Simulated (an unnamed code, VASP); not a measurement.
## MgO2 in VASP and in the unnamed code

```
Mg O
1.0
     1.66895    0.96357    3.49398
    -1.66895    0.96357    3.49398
     0.00000   -1.92714    3.49398
Mg O
1 2
Direct
  0.00000 0.00000 0.00000
  0.42879 0.42879 0.42879
  0.57121 0.57121 0.57121
```

Change from the starting cell: strain +0.040 along x and y, +0.000 along z, atoms carried along.

Alike in both runs: task single point; functional r2SCAN; k mesh 12 × 12 × 12; occupations gaussian, width 0.05 eV; no spin polarisation.

|  | VASP | unnamed code |
| --- | --- | --- |
| version | VASP 6.6.1 | unnamed code |
| potentials or method | VASP PAW PBE potentials, release 64 (Mg_sv, O) | scalar-relativistic, plane waves, PAW |
| plane-wave cutoff (eV) | 920 | 500 |
| valence electrons in the cell | 22 | 22 |

The unnamed code gave:

```
gap on the k mesh at the Fermi level (eV)                     : 3.02
least direct gap on the mesh (eV)                             : 3.02
pressure (GPa)                                                : -11.7
traceless stress, the component that is largest in VASP (GPa) : 4.60
rms of the force components (eV/Å)                            : 0.097
```

Task: Estimate VASP's values.

Result: gap on the k mesh at the Fermi level (eV): 3.01; least direct gap on the mesh (eV): 3.01; pressure (GPa): -11.0; traceless stress, the component that is largest in VASP (GPa): 5.58; rms of the force components (eV/Å): 0.188.

VASP's potentials were made for PBE, not for r2SCAN. Atom by atom the forces differ by 0.091 eV/Å (rms over components).

Run times:

- unnamed code: 25 s of wall time on 1 thread of an Intel Xeon at 2.5 GHz (Skylake/Cascade Lake), started by `dft run input.yaml --threads 1 --pin off --max-ram 2560MiB --backend cpu --events-out ev --progress --plain --runs-dir out`.

Each run was timed once on a host shared with other jobs, which can slow it. A time includes anything else that the run computed. The unnamed code was a development build. These times show the scale of the cost.
